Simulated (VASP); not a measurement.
# KMgF3 (Pm-3m) in VASP: single point with PBE

Aim: the single point of KMgF3 with PBE.

Program: VASP 6.6.1. These are calculated values, not measurements. Logs are shortened: lines on timing, memory, paths and dates and some standing lists are left out, and cuts for length are marked.

## 1. The cell of the first run

Symmetry: Pm-3m, No. 221, cubic system. Conventional cell: a = 4.054 Å, b = 4.054 Å, c = 4.054 Å, α = 90.00°, β = 90.00°, γ = 90.00°. K (site symmetry m-3m) has 12 F at 2.87 Å and 8 Mg at 3.51 Å within 3.8 Å. Mg (site symmetry m-3m) has 6 F at 2.03 Å within 2.7 Å. F (site symmetry 4/mmm) has 2 Mg at 2.03 Å within 2.7 Å.

## 2. Single point, PBE

INCAR

```
ALGO = Normal
EDIFF = 1E-6
ENCUT = 600
GGA = PE
GGA_COMPAT = False
ISIF = 2
ISMEAR = 0
LASPH = True
LCHARG = False
LREAL = False
LWAVE = False
NBANDS = 24
NELM = 120
PREC = Accurate
SIGMA = 0.01
```

KPOINTS

```
k-points
0
Gamma
  6 6 6
```

POSCAR

```
KMgF3
1.0
    4.0541864168      0.0000000000      0.0000000000
    0.0000000000      4.0541864168      0.0000000000
    0.0000000000      0.0000000000      4.0541864168
K Mg F
1 1 3
Direct
    0.5000000000      0.5000000000      0.5000000000
    0.0000000000      0.0000000000      0.0000000000
    0.5000000000      0.0000000000      0.0000000000
    0.0000000000      0.5000000000      0.0000000000
    0.0000000000      0.0000000000      0.5000000000
```

Potentials or basis: VASP PAW PBE potentials, release 64 (K_sv, Mg, F).

Run with:

```sh
$ cat potpaw_PBE.64/K_sv/POTCAR potpaw_PBE.64/Mg/POTCAR potpaw_PBE.64/F/POTCAR > POTCAR
$ mpirun -np 1 vasp_std > vasp.out
```

OUTCAR:

```text
EDIFF = 1E-6
   ENCUT = 600
   GGA = PE
   ISIF = 2
   ISMEAR = 0
   LASPH = True
   LREAL = False
   NELM = 120
   PREC = Accurate

 ion  position               nearest neighbor table
   1  0.500  0.500  0.500-   2 3.51   2 3.51   2 3.51   2 3.51   2 3.51   2 3.51   2 3.51   2 3.51

   2  0.000  0.000  0.000-   3 2.03   4 2.03   5 2.03   5 2.03   4 2.03   3 2.03   1 3.51   1 3.51
                             1 3.51   1 3.51   1 3.51   1 3.51   1 3.51   1 3.51
   3  0.500  0.000  0.000-   2 2.03   2 2.03
   4  0.000  0.500  0.000-   2 2.03   2 2.03
   5  0.000  0.000  0.500-   2 2.03   2 2.03

  LATTYP: Found a simple cubic cell.
 ALAT       =     4.0541864168

  Lattice vectors:

 A1 = (   4.0541864168,   0.0000000000,   0.0000000000)
 A2 = (   0.0000000000,   4.0541864168,   0.0000000000)
 A3 = (   0.0000000000,   0.0000000000,   4.0541864168)

Analysis of symmetry for initial positions (statically):
=====================================================================
 Subroutine PRICEL returns:
 Original cell was already a primitive cell.

 Routine SETGRP: Setting up the symmetry group for a
 simple cubic supercell.

 Subroutine GETGRP returns: Found 48 space group operations
 (whereof 48 operations were pure point group operations)
 out of a pool of 48 trial point group operations.

The static configuration has the point symmetry O_h .

Analysis of symmetry for dynamics (positions and initial velocities):
=====================================================================
 Subroutine PRICEL returns:
 Original cell was already a primitive cell.

 Routine SETGRP: Setting up the symmetry group for a
 simple cubic supercell.

 Subroutine GETGRP returns: Found 48 space group operations
 (whereof 48 operations were pure point group operations)
 out of a pool of 48 trial point group operations.

The dynamic configuration has the point symmetry O_h .

 Subroutine INISYM returns: Found 48 space group operations
 (whereof 48 operations are pure point group operations),
 and found     1 'primitive' translations

----------------------------------------------------------------------------------------

                                     Primitive cell

  volume of cell :      66.6363

  direct lattice vectors                    reciprocal lattice vectors
     4.054186417  0.000000000  0.000000000     0.246658613  0.000000000  0.000000000
     0.000000000  4.054186417  0.000000000     0.000000000  0.246658613  0.000000000
     0.000000000  0.000000000  4.054186417     0.000000000  0.000000000  0.246658613

  length of vectors
     4.054186417  4.054186417  4.054186417     0.246658613  0.246658613  0.246658613

  position of ions in fractional coordinates (direct lattice)
     0.500000000  0.500000000  0.500000000
     0.000000000  0.000000000  0.000000000
     0.500000000  0.000000000  0.000000000
     0.000000000  0.500000000  0.000000000
     0.000000000  0.000000000  0.500000000

  ion indices of the primitive-cell ions
   primitive index   ion index
                 1           1
                 2           2
                 3           3
                 4           4
                 5           5

----------------------------------------------------------------------------------------

 KPOINTS: k-points

Automatic generation of k-mesh.
 Grid dimensions read from file:
 generate k-points for:    6    6    6

 Generating k-lattice:

  Cartesian coordinates                     Fractional coordinates (reciprocal lattice)
     0.041109769  0.000000000  0.000000000     0.166666667  0.000000000  0.000000000
     0.000000000  0.041109769  0.000000000     0.000000000  0.166666667  0.000000000
     0.000000000  0.000000000  0.041109769     0.000000000  0.000000000  0.166666667

  Length of vectors
     0.041109769  0.041109769  0.041109769

  Shift w.r.t. Gamma in fractional coordinates (k-lattice)
     0.000000000  0.000000000  0.000000000

 Subroutine IBZKPT returns following result:
 ===========================================

 Found     20 irreducible k-points:

 Following reciprocal coordinates:
            Coordinates               Weight
  0.000000  0.000000  0.000000      1.000000
  0.166667  0.000000  0.000000      6.000000
  0.333333  0.000000  0.000000      6.000000
  0.500000  0.000000  0.000000      3.000000
  0.166667  0.166667  0.000000     12.000000
  0.333333  0.166667  0.000000     24.000000
[... 12 lines left out ...]
  0.500000  0.500000  0.333333      6.000000
  0.500000  0.500000  0.500000      1.000000
   k-points           NKPTS =     20   k-points in BZ     NKDIM =     20   number of bands    NBANDS=     24
   number of dos      NEDOS =    301   number of ions     NIONS =      5
   total plane-waves  NPLWV =  32768
   dimension x,y,z NGX =    32 NGY =   32 NGZ =   32
   dimension x,y,z NGXF=    64 NGYF=   64 NGZF=   64
   ions per type =               1   1   3
   NGX,Y,Z   is equivalent  to a cutoff of  13.12, 13.12, 13.12 a.u.
   NGXF,Y,Z  is equivalent  to a cutoff of  26.24, 26.24, 26.24 a.u.
 SYSTEM =  unknown system
   PREC   = accura    normal or accurate (medium, high low for compatibility)
   ISTART =      0    job   : 0-new  1-cont  2-samecut
   ICHARG =      2    charge: 1-file 2-atom 10-const
   ISPIN  =      1    spin polarized calculation?
   LNONCOLLINEAR =      F non collinear calculations
   LSORBIT =      F    spin-orbit coupling
   LASPH  =      T    aspherical Exc in radial PAW
   ENCUT  =  600.0 eV  44.10 Ry    6.64 a.u.   8.10  8.10  8.10*2*pi/ulx,y,z
   NELM   =    120;   NELMIN=  2; NELMDL= -5     # of ELM steps
   EDIFF  = 0.1E-05   stopping-criterion for ELM
   LREAL  =      F    real-space projection
   EDIFFG = 0.1E-04   stopping-criterion for IOM
   NSW    =      0    number of steps for IOM
   IBRION =     -1    ionic relax: 0-MD 1-quasi-New 2-CG
   NFREE  =      0    steps in history (QN), initial steepest desc. (CG)
   ISIF   =      2    stress and relaxation
   ISYM   =      2    0-nonsym 1-usesym 2-fastsym
   POTIM  = 0.5000    time-step for ionic-motion
   TEBEG  =    0.0;   TEEND  =   0.0 temperature during run
   PSTRESS=    0.0 pullay stress
   NELECT =      32.0000    total number of electrons
   NUPDOWN=      -1.0000    fix difference up-down
   EMIN   =  10.00;   EMAX   =-10.00  energy-range for DOS
   EFERMI =   0.00;   METHOD = LEGACY
   ISMEAR =     0;   SIGMA  =   0.01  broadening in eV -4-tet -1-fermi 0-gaus
   EFERMI_NEDOS =   21; number of points for ismear=-14 and -15
   IALGO  =     38    algorithm
   IMIX   =      4    mixing-type and parameters
     AMIX     =   0.40;   BMIX     =  1.00
     AMIX_MAG =   1.60;   BMIX_MAG =  1.00
  volume/ion in A,a.u.               =      13.33        89.94
  Fermi-wavevector in a.u.,A,eV,Ry     =   1.281999  2.422627 22.361476  1.643522
  Thomas-Fermi vector in A             =   2.414336
   LORBIT       =      0    0 simple, 1 ext, 2 COOP (PROOUT), +10 PAW based schemes
   GGA     = PE    functional components
   LHFCALC =     F    Hartree Fock is set to
   AEXX    =    0.0000 exact exchange contribution
   IVDW    =     0    specifies the selected vdW correction
   LEPSILON=     F    determine dielectric tensor
   LRPA    =     F    only Hartree local field effects (RPA)
 non-spin polarized calculation
 Gauss-broadening in eV      SIGMA  =   0.01
  energy-cutoff  :      600.00
  volume of cell :       66.64
 maximum number of plane-waves:      2272
   NGX = 17   NGY = 17   NGZ = 17

 number of electron      32.0000043 magnetization

 Free energy of the ion-electron system (eV)
  ---------------------------------------------------
  ext. energy  EPLUGINS =         0.00000000
  ---------------------------------------------------
  free energy    TOTEN  =       -24.45718685 eV

  energy without entropy =      -24.45718685  energy(sigma->0) =      -24.45718685

 E-fermi :  -1.7570     XC(G=0):  -9.4337

 val. band max:       -1.8533979572   @ k =   0.5000   0.5000   0.5000
 cond. band min:       5.0776475393   @ k =   0.0000   0.0000   0.0000
 fundamental gap:      6.9310454965
 Fermi energy:        -1.7570157136

 k-point     1 :       0.0000    0.0000    0.0000
  band No.  band energies     occupation
      1     -27.6112      2.00000
      2     -21.8413      2.00000
      3     -21.2524      2.00000
      4     -21.2524      2.00000
      5     -11.0969      2.00000
      6     -11.0969      2.00000
[... 16 lines left out ...]
     23      11.5755      0.00000
     24      14.4567      0.00000

 k-point     2 :       0.1667    0.0000    0.0000
  band No.  band energies     occupation
      1     -27.6060      2.00000
      2     -21.8127      2.00000
      3     -21.2855      2.00000
      4     -21.2506      2.00000
      5     -11.0965      2.00000
      6     -11.0860      2.00000
[... 16 lines left out ...]
     23      11.5714      0.00000
     24      14.3378      0.00000

 k-point     3 :       0.3333    0.0000    0.0000
  band No.  band energies     occupation
      1     -27.5956      2.00000
      2     -21.7420      2.00000
      3     -21.3650      2.00000
      4     -21.2472      2.00000
      5     -11.0958      2.00000
      6     -11.0640      2.00000
[... 16 lines left out ...]
     23      11.6238      0.00000
     24      14.0023      0.00000
[... 406 lines left out ...]
 k-point    19 :       0.5000    0.5000    0.3333
  band No.  band energies     occupation
      1     -27.5669      2.00000
      2     -21.4277      2.00000
      3     -21.4209      2.00000
      4     -21.4209      2.00000
      5     -11.2294      2.00000
      6     -11.2294      2.00000
[... 16 lines left out ...]
     23      12.4399      0.00000
     24      12.4399      0.00000

 k-point    20 :       0.5000    0.5000    0.5000
  band No.  band energies     occupation
      1     -27.5642      2.00000
      2     -21.4168      2.00000
      3     -21.4168      2.00000
      4     -21.4168      2.00000
      5     -11.2506      2.00000
      6     -11.2506      2.00000
[... 16 lines left out ...]
     23      12.6292      0.00000
     24      12.8073      0.00000

------------------------ aborting loop because EDIFF is reached ----------------------------------------

  FORCE on cell =-STRESS in cart. coord.  units (eV):
  Direction    XX          YY          ZZ          XY          YZ          ZX
  --------------------------------------------------------------------------------------
  -------------------------------------------------------------------------------------
  Total       -0.2230341     -0.2230341     -0.2230341     -0.0000000      0.0000000     -0.0000000
  in kB       -5.3625412     -5.3625412     -5.3625412     -0.0000000      0.0000000     -0.0000000
  external PRESSURE =      -5.3625412 kB  Pullay stress =       0.0000000 kB

 VOLUME and BASIS-vectors are now :
 -----------------------------------------------------------------------------
  energy-cutoff  :      600.00
  volume of cell :       66.64
      direct lattice vectors                 reciprocal lattice vectors
     4.054186417  0.000000000  0.000000000     0.246658613  0.000000000  0.000000000
     0.000000000  4.054186417  0.000000000     0.000000000  0.246658613  0.000000000
     0.000000000  0.000000000  4.054186417     0.000000000  0.000000000  0.246658613

 POSITION                                       TOTAL-FORCE (eV/Angst)
 -----------------------------------------------------------------------------------
      2.02709      2.02709      2.02709         0.000000      0.000000      0.000000
      0.00000      0.00000      0.00000         0.000000      0.000000      0.000000
      2.02709      0.00000      0.00000         0.000000      0.000000      0.000000
      0.00000      2.02709      0.00000         0.000000      0.000000      0.000000
      0.00000      0.00000      2.02709         0.000000      0.000000      0.000000
 -----------------------------------------------------------------------------------
    total drift:                                0.000000      0.000000     -0.000000

  FREE ENERGIE OF THE ION-ELECTRON SYSTEM (eV)
  ---------------------------------------------------
  free  energy   TOTEN  =       -24.4571868520 eV

  energy  without entropy=      -24.4571868520  energy(sigma->0) =      -24.45718685
```

Wall time 18 s (1 thread of Intel Xeon (Emerald Rapids), shared host); peak memory 0.2 GiB.

What came out:

```
Free energy            : -24.4572 eV
Pressure               : -0.5 GPa
Band gap on the k mesh : 6.93 eV (least direct gap 7.25 eV)
```

Levels at points of the mesh, in eV from the valence-band top:
```
           k point  band 13  band 14  band 15  band 16  band 17  band 18  band 19  band 20
(0.00, 0.00, 0.00)    -0.58    -0.32    -0.32    -0.32     6.93    10.01    10.01    12.11
(0.50, 0.00, 0.00)    -0.80    -0.79    -0.50    -0.50     9.80     9.93    10.99    12.57
(0.50, 0.50, 0.00)    -0.95    -0.85    -0.85    -0.02    10.61    11.44    12.16    12.16
(0.50, 0.50, 0.50)    -1.07     0.00     0.00     0.00    10.24    10.24    10.24    13.57
```
